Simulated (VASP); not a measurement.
Runs of VASP 6.6.1 on KTaO3. The structure is cubic, space group Pm-3m (No. 221). Conventional cell: a = 3.988 Å, b = 3.988 Å, c = 3.988 Å, α = 90.00°, β = 90.00°, γ = 90.00°. Within 2.6 Å of Ta (site symmetry m-3m) lie 6 O at 1.99 Å. K (site symmetry m-3m) has 12 O at 2.82 Å and 8 Ta at 3.45 Å within 3.7 Å. O (site symmetry 4/mmm) has 2 Ta at 1.99 Å within 2.6 Å. 

| task | level | potentials or basis | spin | U | k mesh | cutoff (eV) | smearing | dipole correction | tolerance level | purpose | gap on the mesh (eV) | pressure (GPa) | moment (μB) | V0 of scaled cells (Å³/atom) | B0 (GPa) |
| --- | --- | --- | --- | --- | --- | --- | --- | --- | --- | --- | --- | --- | --- | --- | --- |
| single point | PBEsol+U | VASP PAW PBE potentials, release 64 (Ta_sv_GW, K_sv, O_h) | off | Ta d U = 2.0 eV | 7 × 7 × 7 | 1340 | fermi-dirac 0.05 eV | no | - | - | 2.45 | 1.7 | - | - | - |
| single point | PBE | VASP PAW PBE potentials, release 64 (Ta_sv_GW, K_sv, O) | non-collinear, zero start, SOC | - | 5 × 5 × 5 | 700 | fermi-dirac 0.05 eV | no | - | - | - | (b) | 0.00 | - | - |
| equation of state | LDA | VASP PAW LDA potentials, release 64 (Ta_pv, K_sv, O) | off | - | 6 × 6 × 6 | 520 | gaussian 0.03 eV | - | standard | equation of state | - | - | - | 12.43 | 217 |
| dielectric tensor | PBE | VASP PAW PBE potentials, release 64 (Ta_pv, K_sv, O) | off | - | 6 × 6 × 6 | 520 | gaussian 0.01 eV | no | - | - | 2.17 | - | - | - | - |
| single point | PBE | VASP PAW PBE potentials, release 64 (Ta_pv, K_sv, O) | off | - | 6 × 6 × 6 | 600 | fermi-dirac 0.02 eV | no | - | - | 2.18 | 5.9 | - | - | - |
| equation of state | LDA | VASP PAW LDA potentials, release 64 (Ta_pv, K_sv, O) | off | - | 9 × 9 × 9 | 1000 | gaussian 0.03 eV | - | standard | equation of state | - | - | - | 12.43 | 217 |
| single point | PBEsol | VASP PAW PBE potentials, release 64 (Ta_sv_GW, K_sv, O) | non-collinear, zero start, SOC | - | 5 × 5 × 5 | 700 | fermi-dirac 0.05 eV | no | - | - | - | (a) | 0.00 | - | - |

Alike in all rows: cell as given.

Estimate the missing entries.

(a) -0.2; (b) 5.6.

Caveats: spin-orbit coupling is left out, which moves the levels of the heavy elements (at least some runs); the PAW data sets were made with another functional, which shifts forces and pressure a little (at least some runs); the cell stands under pressure (at least some runs); an odd mesh through Γ misses points on the zone boundary, where band edges can lie (at least some runs).

A k mesh can miss the band edges, and rows without SOC leave out spin-orbit coupling on Ta.

The runs don't all hold the same shells in valence.

Timing: 7 timed runs behind this (inputs of 5 atoms) took 37 s to 39 min of wall time each (median 4.4 min), on one MPI rank of various AMD EPYC and Intel Xeon processors. Of these: PBE single point, 37 s; PBEsol single point with spin-orbit coupling, 3.5 min; PBE single point with spin-orbit coupling, 3.7 min; PBEsol+U single point, 4.4 min; LDA equation of state (2 runs), 5.8 to 39 min each. Launch command of the longest: `mpirun -np 1 vasp_std > vasp.out`. This isn't a like-for-like benchmark. The hosts were shared, so the times are rough.
